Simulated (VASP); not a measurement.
Set up this calculation in VASP 6.6.1, as the native input.

```yaml
Task: single point
Functional: PBE
Dispersion: D3(BJ)
Potentials_or_basis: VASP PAW PBE potentials, release 64 (O, Pb_d)
Cutoff: 520 eV
k_mesh: 7 × 4 × 1
Occupations: gaussian, width 0.05 eV
Spin: no spin polarisation
Dipole_correction: yes
Further_INCAR_settings: LREAL = Auto; ALGO = Normal; EDIFF = 1e-07; NBANDS = 94
```

The structure of PbO lies in POSCAR:

```
PbO
1.0
    4.0342382137      0.0000000000      0.0000000000
    0.0000000000      6.4191604028      0.0000000000
    0.0000000000      0.0000000000     25.9829047727
O Pb
8 8
Direct
    0.5000000000      0.1918765677      0.2895224642
    0.0000000000      0.3859129505      0.3508184347
    0.5000000000      0.5907543780      0.4098582377
    0.0000000000      0.7911561613      0.4703865583
    0.5000000000      0.9862190723      0.5296134407
    0.0000000000      0.1866208573      0.5901417685
    0.5000000000      0.3914623548      0.6491815643
    0.0000000000      0.5854987971      0.7104775313
    0.0000000000      0.0638758915      0.3170687319
    0.5000000000      0.5276459462      0.3185228285
    0.0000000000      0.4485832545      0.4394250360
    0.5000000000      0.9300734001      0.4406346082
    0.0000000000      0.8473018238      0.5593653936
    0.5000000000      0.3287919646      0.5605749664
    0.0000000000      0.2497293759      0.6814771797
    0.5000000000      0.7134994371      0.6829312558
```

The input as run:

INCAR

```
PREC = Accurate
ENCUT = 520
EDIFF = 1E-7
ISMEAR = 0
SIGMA = 0.05
LREAL = Auto
LASPH = True
NELM = 60
ALGO = Normal
ISIF = 2
LWAVE = False
LCHARG = False
LDIPOL = True
IDIPOL = 3
DIPOL = 0.5 0.5 0.500
GGA = PE
IVDW = 12
NBANDS = 94
```

KPOINTS

```
regular mesh
0
Gamma
  7 4 1
```

Potentials or basis: VASP PAW PBE potentials, release 64 (O, Pb_d).

The run is started by

```sh
$ cat potpaw_PBE.64/O/POTCAR potpaw_PBE.64/Pb_d/POTCAR > POTCAR
$ mpirun -np 1 vasp_std > vasp.out
```

It gave:

```json
{
 "Largest force": "0.041 eV/Å",
 "Band gap on the k mesh": "1.60 eV, indirect (least direct gap 1.99 eV)",
 "Dispersion energy per atom": "-0.189 eV"
}
```

Caveat: spin-orbit coupling is left out, which moves the levels of the heavy elements.

Run time: 24 min on 1 thread of Intel(R) Xeon(R) 6975P-C (Granite Rapids), on a shared host, peak memory 0.85 GiB.
